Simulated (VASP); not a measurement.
Input of a VASP 6.6.1 run:

Contents of INCAR:

```
SYSTEM = ZrO2
PREC = Accurate
ENCUT = 600
EDIFF = 1E-6
ISMEAR = 0
SIGMA = 0.1
LREAL = .False.
LASPH = .True.
NELM = 120
ALGO = Normal
ISIF = 2
LWAVE = .False.
LCHARG = .False.
GGA = PE
NBANDS = 33
GGA_COMPAT = .False.
```

File KPOINTS:

```
regular mesh
0
Gamma
  6 6 4
  0 0 0
```

File POSCAR:

```
ZrO2
1.0
    3.6210031817     -0.0306325583      0.0361985439
    0.0298980552      3.6202038966      0.0661664331
   -0.0382348662     -0.0881876445      5.2806836790
Zr O
2 4
Direct
    0.0037264980     -0.0086444432      0.0014578639
    0.5062020298      0.4900232892      0.5014802115
    0.0044284348      0.4907587527      0.1942921520
    0.0050549294      0.4905895881      0.6942901408
    0.5049610952     -0.0093715742      0.3086548133
    0.5048204403     -0.0091125122      0.8086576634
```

Potentials or basis: VASP PAW PBE potentials, release 64 (Zr_sv, O).

Command:

```sh
$ cat potpaw_PBE.64/Zr_sv/POTCAR potpaw_PBE.64/O/POTCAR > POTCAR
$ mpirun -np 1 vasp_std > vasp.out
```

(1) Predict the pressure.

(2) Predict the largest force.

Results:

(1) 0.1 GPa.

(2) 0.021 eV/Å.

Time and hardware: the PBE single point behind this (6 atoms in its input) took 1.8 min of wall time on one MPI rank of virtual AMD Turin. The host was shared with other jobs.
